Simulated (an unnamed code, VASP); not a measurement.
**SnO2 in VASP and in the unnamed code**

```
CELL_PARAMETERS angstrom
1.70388 0.98374 4.77020
-1.70388 0.98374 4.77020
0.00000 -1.96747 4.77020
ATOMIC_POSITIONS crystal
Sn 0.50000 0.50000 0.50000
O 0.25843 0.25843 0.25843
O 0.74157 0.74157 0.74157
```

Alike in both runs: task single point; functional PBE; k mesh 12 × 12 × 12; occupations gaussian, width 0.02 eV; no spin polarisation.

```csv
,VASP,unnamed code
version,VASP 6.6.1,unnamed code
potentials or method,"VASP PAW PBE potentials, release 64 (Sn_d, O)","scalar-relativistic, plane waves, PAW"
plane-wave cutoff (eV),520,420
valence electrons in the cell,26,26
```

|  | VASP | unnamed code | unnamed code less VASP |
| --- | --- | --- | --- |
| gap on the k mesh at the Fermi level (eV) | 0.50 | 0.52 | +0.022 |
| least direct gap on the mesh (eV) | 0.54 | 0.56 | +0.025 |
| pressure (GPa) | -22.7 | -22.8 | -0.11 |
| traceless stress, the component that is largest in VASP (GPa) | -4.77 | -4.67 | +0.097 |
| rms of the force components (eV/Å) | 1.594 | 1.606 | +0.0128 |

Atom by atom the forces differ by 0.013 eV/Å (rms over components).
